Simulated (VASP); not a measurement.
## TiRh3: single point with r2SCAN

The system is TiRh3.

```
CELL_PARAMETERS angstrom
3.82200 0.00000 0.00000
0.00000 3.82200 0.00000
0.00000 0.00000 3.82200
ATOMIC_POSITIONS crystal
Ti 0.00000 0.00000 0.00000
Rh 0.00000 0.50000 0.50000
Rh 0.50000 0.00000 0.50000
Rh 0.50000 0.50000 0.00000
```

| Property | Result |
| --- | --- |
| Program | VASP 6.6.1 |
| Task | single point |
| Functional | r2SCAN |
| Potentials or basis | VASP PAW PBE potentials, release 64 (Ti_sv, Rh_pv) |
| Cutoff | 550 eV |
| k mesh | 7 × 7 × 7 |
| Occupations | methfessel-paxton, width 0.05 eV |
| Spin | no spin polarisation |

* Pressure: 0.8 GPa
* Band gap on the k mesh: zero (an odd number of electrons rules out a gap without spin polarisation)

Levels at points of the mesh, in eV from the Fermi level:
```tsv
k point	band 26	band 27	band 28	band 29	band 30	band 31
(0.00, 0.00, 0.00)	0.88	1.41	1.41	1.41	2.82	2.82
```

It took 3.4 min on 1 thread of AMD EPYC (Zen 3) (shared host), peak memory 0.16 GiB.

Caveat: the PAW data sets were made with another functional, which shifts forces and pressure a little.
